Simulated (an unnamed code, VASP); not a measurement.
**Se: VASP beside the unnamed code**

Contents of INCAR:

```
SYSTEM = Se
ALGO = Normal ; EDIFF = 1E-6
EDIFFG = -0.04 ; ENCUT = 600
GGA = PE ; IBRION = 2
ISIF = 3 ; ISMEAR = 0
LASPH = .True. ; LCHARG = .False.
LREAL = .False. ; LWAVE = .False.
NELM = 80 ; NSW = 90
PREC = Accurate ; SIGMA = 0.1
```

Contents of KPOINTS:

```
k-points
0
Gamma
  4 4 4
  0 0 0
```

POSCAR

```
Se
1.0
    4.8948808000      0.0000000000      0.0000000000
    0.0000000000      4.8948808000      0.0000000000
    0.0000000000      0.0000000000      4.8948808000
Se
4
Direct
    0.0000000000      0.5000000000      0.5000000000
    0.5000000000      0.0000000000      0.5000000000
    0.5000000000      0.5000000000      0.0000000000
    0.5000000000      0.5000000000      0.5000000000
```

Input for the unnamed code:

```yaml
crystal:
  lattice:
    - [4.8948808, 0.0, 0.0]
    - [0.0, 4.8948808, 0.0]
    - [0.0, 0.0, 4.8948808]
  atoms:
    - { symbol: Se, position: [0.0, 0.5, 0.5] }
    - { symbol: Se, position: [0.5, 0.0, 0.5] }
    - { symbol: Se, position: [0.5, 0.5, 0.0] }
    - { symbol: Se, position: [0.5, 0.5, 0.5] }
basis:
  ecutwfc: 420
kpoints:
  mp_grid: { grid: [4, 4, 4] }
hamiltonian:
  xc: pbe
scf:
  occupations: { method: gaussian, width: 0.1 }
  lower_state_search: "off"
output:
  forces: true
  stress: true
  eigenvalues: true
relax:
  adjacent_minimum: "off"
  f_tol: 0.04
  max_steps: 70
  cell: { stress_tol: 0.4 }
```

Alike in both runs: task relaxation of cell and atoms; functional PBE; k mesh 4 × 4 × 4; occupations gaussian, width 0.1 eV; no spin polarisation.

|  | VASP | unnamed code |
| --- | --- | --- |
| version | VASP 6.6.1 | unnamed code |
| potentials or method | VASP PAW PBE potentials, release 64 (Se), cutoff 600 eV | scalar-relativistic, plane waves, PAW |
| valence electrons in the cell | 24 | 64 |

|  | VASP | unnamed code | unnamed code less VASP |
| --- | --- | --- | --- |
| gap on the k mesh at the Fermi level, each at its own relaxed structure (eV) | none | none | - |
| relaxed volume (Å³/atom) | 34.53 | 34.39 | -0.138 |
| relaxed cell length with the largest relative difference (Å) | 5.169 | 5.162 | -0.0069 |

A gap of «none» marks a metal or a gap that the smearing closes. VASP's potentials hold 24 valence electrons a cell and the unnamed code's 64, so a difference there can come from the potentials and not from the codes.

Noted on VASP's run: the volume moved by over 15 %.

Run times:

|  | VASP | unnamed code |
| --- | --- | --- |
| wall time | not given | 25 s |
| run on | 1 core | 1 thread |
| processor | Intel Xeon 8259CL | Arm Neoverse N1 |
| launch command | `mpirun -np 1 vasp_std > vasp.out` | `dft run input.yaml --threads 1 --pin off --max-ram 2560MiB --backend cpu --events-out ev --progress --plain --runs-dir out` |

Each run was timed once on a host shared with other jobs, which can slow it. The unnamed code's time covers its whole relaxation, of 4 steps. The unnamed code was a development build. These times show the scale of the cost.
